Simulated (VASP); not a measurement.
Pt: relaxation of cell and atoms with PBE

The system is Pt.

```
Pt
1.0
     0.00000    1.98377    1.98377
     1.98377    0.00000    1.98377
     1.98377    1.98377    0.00000
Pt
1
Direct
  0.00000 0.00000 0.00000
```

```yaml
Program: VASP 6.6.1
Task: relaxation of cell and atoms
Functional: PBE
Potentials_or_basis: VASP PAW PBE potentials, release 64 (Pt)
Cutoff: 500 eV
k_mesh: 18 × 18 × 18
Occupations: gaussian, width 0.1 eV
Spin: no spin polarisation
Dipole_correction: no
Further_INCAR_settings: ALGO = Normal; EDIFF = 1e-07; IBRION = 2; EDIFFG = -0.002; NSW = 100; ISIF = 3
```

- Pressure after relaxing: 0.0 GPa
- Band gap on the k mesh: zero (bands 5 and 6 overlap by 2.10 eV)

Final structure:
```
CELL_PARAMETERS angstrom
0.00000 1.98377 1.98377
1.98377 0.00000 1.98377
1.98377 1.98377 0.00000
ATOMIC_POSITIONS crystal
Pt 0.00000 0.00000 0.00000
```

Levels at points of the mesh, in eV from the Fermi level:
```csv
k point,band 2,band 3,band 4,band 5,band 6,band 7,band 8,band 9
"(0.00, 0.00, 0.00)",-3.58,-3.58,-3.58,-1.55,-1.55,14.73,19.50,19.50
"(0.50, 0.00, 0.00)",-3.64,-3.64,-0.33,0.03,0.03,5.58,14.29,18.74
"(0.50, 0.50, 0.00)",-6.26,0.00,0.45,0.45,1.85,8.51,11.28,11.28
```

Run time: 18 s on 1 thread of Intel Xeon 8481C, with other jobs on the host, peak memory 0.14 GiB.

Caveat: spin-orbit coupling is left out, which moves the levels of the heavy elements.
